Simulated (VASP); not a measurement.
A run of VASP 6.6.1 is set up as follows.

Contents of INCAR:

```
PREC = Accurate
ENCUT = 500
EDIFF = 1E-6
ISMEAR = 0
SIGMA = 0.1
LREAL = F
LASPH = T
NELM = 120
ALGO = Normal
ISIF = 2
LWAVE = F
LCHARG = T
GGA = CA
LELF = T
LVHAR = T
NBANDS = 12
GGA_COMPAT = F
```

The input KPOINTS:

```
regular mesh
0
Gamma
  18 18 18
```

Contents of POSCAR:

```
Nb
1.0
   -1.6711569302      1.6711569302      1.6711569302
    1.6711569302     -1.6711569302      1.6711569302
    1.6711569302      1.6711569302     -1.6711569302
Nb
1
Direct
    0.0000000000      0.0000000000      0.0000000000
```

Potentials or basis: VASP PAW LDA potentials, release 64 (Nb_sv).

Run with:

```console
$ cat potpaw_LDA.64/Nb_sv/POTCAR > POTCAR
$ mpirun -np 1 vasp_std > vasp.out
```

**Question.** What does it give for the band gap on the k mesh?

**Answer.** Zero (an odd number of electrons rules out a gap without spin polarisation).

**Question.** What does it give for the pressure?

**Answer.** -14.1 GPa.

Caveat: the cell stands under tension.

Timing: the LDA single point behind this took 24 s of wall time on one MPI rank of Intel Xeon (Emerald Rapids). The host was shared, so the time is rough.
